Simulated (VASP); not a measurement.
The system is TiPdSe2.

```
Ti Pd Se
1.0
     4.75277    0.00000    0.00000
     0.00000    4.75277    0.00000
     0.00000    0.00000    3.36089
Ti Pd Se
1 1 2
Direct
  0.50000 0.50000 0.00000
  0.00000 0.00000 0.00000
  0.00000 0.50000 0.50000
  0.50000 0.00000 0.50000
```

The cell was generated, and may not be a known phase.

```yaml
Program: VASP 6.6.1
Task: relaxation of cell and atoms
Functional: PBE
Potentials_or_basis: VASP PAW PBE potentials, release 64 (Ti_sv, Pd, Se)
Cutoff: 500 eV
k_mesh: 4 × 4 × 6
Occupations: gaussian, width 0.1 eV
Spin: collinear spin
Starting_moments: "[1.0, 0.0, 0.0, 0.0] μB"
```

At the start: pressure -10.3 GPa; volume 18.98 Å³/atom.

Q: Where does the relaxation end?

A: Over 5 steps the energy falls by 86.7 meV/atom and the volume is 16.82 Å³/atom (-11.4 %); space group P4/mmm (No. 123, to 0.1 Å) before and after; moment 0.00 μB per cell.

Step by step:
```tsv
step	energy change (eV)	largest force (eV/Å)	pressure (GPa)	volume (Å³)
1	0.0000	0.0000	-10.34	75.92
2	-0.2391	0.0000	8.17	63.23
3	-0.3298	0.0000	0.27	67.14
4	-0.3416	0.0000	0.13	67.20
5	-0.3468	0.0000	-0.03	67.28
```

Final structure:
```
Ti Pd Se
1.0
     4.48635    0.00000    0.00000
     0.00000    4.48635    0.00000
     0.00000    0.00000    3.34256
Ti Pd Se
1 1 2
Direct
  0.50000 0.50000 0.00000
  0.00000 0.00000 0.00000
  0.00000 0.50000 0.50000
  0.50000 0.00000 0.50000
```

Run time: the PBE cell relaxation behind this (4 atoms in its input) took 9.5 min of wall time on one MPI rank of virtual AMD Turin. The command was `mpirun -np 1 vasp_std > vasp.out`. The host was shared with other jobs, which can slow a run.
